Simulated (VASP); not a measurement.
Runs of VASP 6.6.1 on Ti. The structure is that of space group Im-3m (No. 229), or close to it. The cells are those of the table. This isn't the form of Ti at room conditions, which is hcp.

| task | cell | k mesh | smearing | gap on the mesh (eV) | pressure (GPa) | relaxed volume (Å³/atom) |
| --- | --- | --- | --- | --- | --- | --- |
| single point | a = 2.864 Å, angles 109.5°, 1 atom | 8 × 8 × 8 | gaussian 0.1 eV | none | -12.8 | - |
| single point | a = 2.740 Å, angles 109.5°, 1 atom | 14 × 14 × 14 | gaussian 0.1 eV | none | -0.2 | - |
| relaxation of cell and atoms | relaxed from a = 2.740 Å, angles 109.5°, 1 atom | 16 × 16 × 16 | fermi-dirac 0.15 eV | none | 0.0 | 15.96 |
| single point | a = 2.746 Å, angles 109.5°, 1 atom | 8 × 8 × 8 | gaussian 0.1 eV | none | (b) | - |
| relaxation of cell and atoms | relaxed from a = 2.864 Å, angles 109.5°, 1 atom | 8 × 8 × 8 | gaussian 0.1 eV | none | -0.1 | (a) |

Alike in all rows: level LDA; potentials or basis VASP PAW LDA potentials, release 64 (Ti_sv); no spin polarisation; cutoff (eV) 500.

Estimate the missing entries.

(a) 15.89; (b) -0.6.

Caveats: the cell stands under tension (at least some runs).

A gap of «none» marks levels without a gap at the run's occupations.

Wall-clock times: LDA single point (3 runs), 2.4 to 14 s each; LDA cell relaxation (2 runs), 16 to 22 s each. They ran on one MPI rank of Intel Xeon 8481C. Launch command: `mpirun -np 1 vasp_std > vasp.out`. This isn't a like-for-like benchmark. The hosts were shared with other jobs.
